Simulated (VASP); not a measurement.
# La (P6_3/mmc) in VASP: single point with r2SCAN

Aim: the single point of La with r2SCAN.

Program: VASP 6.6.1. These are calculated values, not measurements. Logs are shortened: lines on timing, memory, paths and dates and some standing lists are left out, and cuts for length are marked.

## 1. The cell of the first run

The structure is hexagonal, space group P6_3/mmc (No. 194). Conventional cell: a = 3.752 Å, b = 3.752 Å, c = 12.143 Å, α = 90.00°, β = 90.00°, γ = 120.00°. Within 4.9 Å of La (site symmetry -3m) lie 12 La at 3.73 to 3.75 Å. La (site symmetry -6m2) has 12 La at 3.73 to 3.75 Å within 4.9 Å.

## 2. Single point, r2SCAN

Contents of POSCAR:

```
La
1.0
    3.7523185729      0.0000000000      0.0000000000
   -1.8761592864      3.2496032072      0.0000000000
    0.0000000000      0.0000000000     12.1425797216
La
4
Direct
    0.0000000000      0.0000000000      0.0000000000
    0.0000000000      0.0000000000      0.5000000000
    0.3333333333      0.6666666667      0.7500000000
    0.6666666667      0.3333333333      0.2500000000
```

Contents of INCAR.step1:

```
SYSTEM = La
ALGO = Normal
EDIFF = 1E-4
ENCUT = 520
GGA = PE
ISMEAR = -1
LASPH = .TRUE.
LCHARG = .FALSE.
LREAL = .FALSE.
LWAVE = .TRUE.
NBANDS = 30
NELM = 80
PREC = Accurate
SIGMA = 0.05
```

Contents of INCAR.step2:

```
SYSTEM = La
ALGO = Normal
EDIFF = 1E-6
ENCUT = 520
ISIF = 2
ISMEAR = -1
ISTART = 1
LASPH = .TRUE.
LCHARG = .FALSE.
LMIXTAU = .TRUE.
LREAL = .FALSE.
LWAVE = .FALSE.
METAGGA = R2SCAN
NBANDS = 30
NELM = 80
PREC = Accurate
SIGMA = 0.05
```

Contents of KPOINTS:

```
k-points
0
G
  7 7 2
  0 0 0
```

Potentials or basis: VASP PAW PBE potentials, release 64 (La).

Run with:

```
$ cat potpaw_PBE.64/La/POTCAR > POTCAR
$ cp INCAR.step1 INCAR
$ mpirun -np 1 vasp_std > vasp.out
$ cp INCAR.step2 INCAR
$ mpirun -np 1 vasp_std > vasp.out
```

OUTCAR:

```text
SYSTEM = La
   EDIFF = 1E-6
   ENCUT = 520
   ISIF = 2
   ISMEAR = -1
   ISTART = 1
   LASPH = .TRUE.
   LREAL = .FALSE.
   METAGGA = R2SCAN
   NELM = 80
   PREC = Accurate

 ion  position               nearest neighbor table
   1  0.000  0.000  0.000-
   2  0.000  0.000  0.500-
   3  0.333  0.667  0.750-
   4  0.667  0.333  0.250-

  LATTYP: Found a hexagonal cell.
 ALAT       =     3.7523185729
 C/A-ratio  =     3.2360204726

  Lattice vectors:

 A1 = (   3.7523185729,   0.0000000000,   0.0000000000)
 A2 = (  -1.8761592864,   3.2496032072,   0.0000000000)
 A3 = (   0.0000000000,   0.0000000000,  12.1425797216)

Analysis of symmetry for initial positions (statically):
=====================================================================
 Subroutine PRICEL returns:
 Original cell was already a primitive cell.

 Routine SETGRP: Setting up the symmetry group for a
 hexagonal supercell.

 Subroutine GETGRP returns: Found 24 space group operations
 (whereof 12 operations were pure point group operations)
 out of a pool of 24 trial point group operations.

The static configuration has the point symmetry D_3d.
 The point group associated with its full space group is D_6h.

Analysis of symmetry for dynamics (positions and initial velocities):
=====================================================================
 Subroutine PRICEL returns:
 Original cell was already a primitive cell.

 Routine SETGRP: Setting up the symmetry group for a
 hexagonal supercell.

 Subroutine GETGRP returns: Found 24 space group operations
 (whereof 12 operations were pure point group operations)
 out of a pool of 24 trial point group operations.

The dynamic configuration has the point symmetry D_3d.
 The point group associated with its full space group is D_6h.

 Subroutine INISYM returns: Found 24 space group operations
 (whereof 12 operations are pure point group operations),
 and found     1 'primitive' translations

----------------------------------------------------------------------------------------

                                     Primitive cell

  volume of cell :     148.0611

  direct lattice vectors                    reciprocal lattice vectors
     3.752318573  0.000000000  0.000000000     0.266501892  0.153864939  0.000000000
    -1.876159286  3.249603207  0.000000000     0.000000000  0.307729878  0.000000000
     0.000000000  0.000000000 12.142579722     0.000000000  0.000000000  0.082354823
[... 78 lines left out ...]
   NELM   =     80;   NELMIN=  2; NELMDL=  0     # of ELM steps
   EDIFF  = 0.1E-05   stopping-criterion for ELM
   LREAL  =      F    real-space projection
   EDIFFG = 0.1E-04   stopping-criterion for IOM
   NSW    =      0    number of steps for IOM
   IBRION =     -1    ionic relax: 0-MD 1-quasi-New 2-CG
   NFREE  =      0    steps in history (QN), initial steepest desc. (CG)
   ISIF   =      2    stress and relaxation
   ISYM   =      2    0-nonsym 1-usesym 2-fastsym
   POTIM  = 0.5000    time-step for ionic-motion
   TEBEG  =    0.0;   TEEND  =   0.0 temperature during run
   PSTRESS=    0.0 pullay stress
   NELECT =      44.0000    total number of electrons
   NUPDOWN=      -1.0000    fix difference up-down
   EMIN   =  10.00;   EMAX   =-10.00  energy-range for DOS
   EFERMI =   0.00;   METHOD = LEGACY
   ISMEAR =    -1;   SIGMA  =   0.05  broadening in eV -4-tet -1-fermi 0-gaus
   EFERMI_NEDOS =   21; number of points for ismear=-14 and -15
   IALGO  =     38    algorithm
   IMIX   =      4    mixing-type and parameters
     AMIX     =   0.40;   BMIX     =  1.00
     AMIX_MAG =   1.60;   BMIX_MAG =  1.00
  volume/ion in A,a.u.               =      37.02       249.79
  Fermi-wavevector in a.u.,A,eV,Ry     =   1.092476  2.064481 16.238616  1.193505
  Thomas-Fermi vector in A             =   2.228743
   LORBIT       =      0    0 simple, 1 ext, 2 COOP (PROOUT), +10 PAW based schemes
   METAGGA = R2SCAN    functional components
   LHFCALC =     F    Hartree Fock is set to
   AEXX    =    0.0000 exact exchange contribution
   IVDW    =     0    specifies the selected vdW correction
   LEPSILON=     F    determine dielectric tensor
   LRPA    =     F    only Hartree local field effects (RPA)
 non-spin polarized calculation
  energy-cutoff  :      520.00
  volume of cell :      148.06
 maximum number of plane-waves:      4018
 NGX is ok and might be reduce to    28

 number of electron      43.9999999 magnetization

 Free energy of the ion-electron system (eV)
  ---------------------------------------------------
  ext. energy  EPLUGINS =         0.00000000
  ---------------------------------------------------
  free energy    TOTEN  =      -119.02799707 eV

  energy without entropy =     -118.98917924  energy(sigma->0) =     -119.00858816

 E-fermi :   7.9813     XC(G=0): -10.2314

 val. band max:        7.9314221029   @ k =   0.2857   0.1429   0.0000
 cond. band min:       8.0029101469   @ k =   0.1429  -0.0000   0.0000
 fundamental gap:      0.0714880440
 Fermi energy:         7.9812540874

 k-point     1 :       0.0000    0.0000    0.0000
  band No.  band energies     occupation
      1     -26.0688      2.00000
      2     -25.9643      2.00000
      3     -25.9536      2.00000
      4     -25.8453      2.00000
      5     -10.0421      2.00000
      6      -9.3520      2.00000
[... 517 lines left out ...]
     29       9.7607      0.00000
     30       9.7607      0.00000

------------------------ aborting loop because EDIFF is reached ----------------------------------------

  FORCE on cell =-STRESS in cart. coord.  units (eV):
  Direction    XX          YY          ZZ          XY          YZ          ZX
  --------------------------------------------------------------------------------------
  -------------------------------------------------------------------------------------
  Total        0.0660170      0.0660170      0.0604863      0.0000000      0.0000000      0.0000000
  in kB        0.7143740      0.7143740      0.6545260      0.0000000      0.0000000      0.0000000
  external PRESSURE =       0.6944247 kB  Pullay stress =       0.0000000 kB

 VOLUME and BASIS-vectors are now :
 -----------------------------------------------------------------------------
  energy-cutoff  :      520.00
  volume of cell :      148.06
      direct lattice vectors                 reciprocal lattice vectors
     3.752318573  0.000000000  0.000000000     0.266501892  0.153864939  0.000000000
    -1.876159286  3.249603207  0.000000000     0.000000000  0.307729878  0.000000000
     0.000000000  0.000000000 12.142579722     0.000000000  0.000000000  0.082354823

 POSITION                                       TOTAL-FORCE (eV/Angst)
 -----------------------------------------------------------------------------------
      0.00000      0.00000      0.00000        -0.000000      0.000000     -0.000000
      0.00000      0.00000      6.07129        -0.000000      0.000000     -0.000000
     -0.00000      2.16640      9.10693         0.000000      0.000000      0.000000
      1.87616      1.08320      3.03564        -0.000000      0.000000     -0.000000
 -----------------------------------------------------------------------------------
    total drift:                                0.000000     -0.000000      0.000000

  FREE ENERGIE OF THE ION-ELECTRON SYSTEM (eV)
  ---------------------------------------------------
  free  energy   TOTEN  =      -119.0279970731 eV

  energy  without entropy=     -118.9891792423  energy(sigma->0) =     -119.00858816
```

OUTCAR.step1:

```text
SYSTEM = La
   EDIFF = 1E-4
   ENCUT = 520
   GGA = PE
   ISMEAR = -1
   LASPH = .TRUE.
   LREAL = .FALSE.
   NELM = 80
[... 746 lines left out ...]
      0.00000      0.00000      6.07129        -0.000000      0.000000     -0.000000
     -0.00000      2.16640      9.10693         0.000000      0.000000      0.000000
      1.87616      1.08320      3.03564         0.000000      0.000000     -0.000000
 -----------------------------------------------------------------------------------
    total drift:                               -0.000000      0.000000      0.000000

  FREE ENERGIE OF THE ION-ELECTRON SYSTEM (eV)
  ---------------------------------------------------
  free  energy   TOTEN  =       -19.6082709236 eV

  energy  without entropy=      -19.5627760297  energy(sigma->0) =      -19.58552348
```

OSZICAR.step1:

```text
N       E                     dE             d eps       ncg     rms          rms(c)
DAV:   1     0.574020323467E+03    0.57402E+03   -0.14798E+04   960   0.203E+03
DAV:   2     0.117302072481E+03   -0.45672E+03   -0.44622E+03  1408   0.394E+02
DAV:   3    -0.325098824956E+01   -0.12055E+03   -0.11834E+03  1616   0.234E+02
DAV:   4    -0.172584318546E+02   -0.14007E+02   -0.13417E+02  1792   0.852E+01
DAV:   5    -0.192997368864E+02   -0.20413E+01   -0.19949E+01  1896   0.332E+01    0.507E+00
DAV:   6    -0.195570804101E+02   -0.25734E+00   -0.28218E+00  1920   0.132E+01    0.249E+00
DAV:   7    -0.195958352246E+02   -0.38755E-01   -0.41546E-01  1896   0.586E+00    0.686E-01
DAV:   8    -0.196063166551E+02   -0.10481E-01   -0.63365E-02  1896   0.205E+00    0.171E-01
DAV:   9    -0.196080755486E+02   -0.17589E-02   -0.90184E-03  1696   0.904E-01    0.968E-02
DAV:  10    -0.196082728248E+02   -0.19728E-03   -0.16245E-03  1520   0.339E-01    0.188E-02
DAV:  11    -0.196082709236E+02    0.19012E-05   -0.26724E-04  1160   0.180E-01
   1 F= -.19608271E+02 E0= -.19585523E+02  d E =-.454949E-01
```

Wall time 4.9 min (1 thread of Intel Xeon 6975P-C (Granite Rapids), shared host); peak memory 0.3 GiB.

What came out:

```
Free energy            : -119.0280 eV
Pressure               : 0.1 GPa
Band gap on the k mesh : zero (bands 22 and 23 overlap by 1.09 eV)
```

Caveat: the PAW data sets were made with another functional, which shifts forces and pressure a little; spin-orbit coupling is left out, which moves the levels of the heavy elements.

The gap in the log of VASP goes by the Fermi energy; the results here count the filled bands.